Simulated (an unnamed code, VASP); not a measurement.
**MgRe3 in VASP and in the unnamed code**

INCAR

```
PREC = Accurate ; ENCUT = 520
EDIFF = 1E-6 ; ISMEAR = -1
SIGMA = 0.1 ; LREAL = F
LASPH = T ; NELM = 80
ALGO = Normal ; ISIF = 2
LWAVE = F ; LCHARG = F
GGA = PE ; NBANDS = 20
```

The input KPOINTS:

```
Automatic mesh
0
Gamma
  10 10 10
```

File POSCAR:

```
MgRe3
1.0
    0.0000000000      3.1145300000      3.1145300000
    3.1145300000      0.0000000000      3.1145300000
    3.1145300000      3.1145300000      0.0000000000
Mg Re
1 3
Direct
    0.0000000000      0.0000000000      0.0000000000
    0.2500000000      0.2500000000      0.2500000000
    0.5000000000      0.5000000000      0.5000000000
    0.7500000000      0.7500000000      0.7500000000
```

Input for the unnamed code:

```yaml
crystal:
  lattice:
    - [0.0, 3.11453, 3.11453]
    - [3.11453, 0.0, 3.11453]
    - [3.11453, 3.11453, 0.0]
  atoms:
    - { symbol: Mg, position: [0.0, 0.0, 0.0] }
    - { symbol: Re, position: [0.25, 0.25, 0.25] }
    - { symbol: Re, position: [0.5, 0.5, 0.5] }
    - { symbol: Re, position: [0.75, 0.75, 0.75] }
basis:
  ecutwfc: 520.0
kpoints:
  mp_grid:
    grid: [10, 10, 10]
scf:
  occupations:
    method: fermi_dirac
    width: 0.1
output:
  stress: true
```

Alike in both runs: task single point; functional PBE; k mesh 10 × 10 × 10; occupations fermi-dirac, width 0.1 eV; no spin polarisation.

```csv
,VASP,unnamed code
version,VASP 6.6.1,unnamed code
potentials or method,"VASP PAW PBE potentials, release 64 (Mg, Re), cutoff 520 eV","plane waves, PAW"
valence electrons in the cell,23,55
```

|  | VASP | unnamed code | unnamed code less VASP |
| --- | --- | --- | --- |
| pressure (GPa) | -1.0 | -0.4 | +0.60 |

The functional is the same, so the differences come from potentials, cutoffs and numerics. VASP's potentials hold 23 valence electrons a cell and the unnamed code's 55, so a difference there can come from the potentials and not from the codes.

Spin-orbit coupling is off throughout.
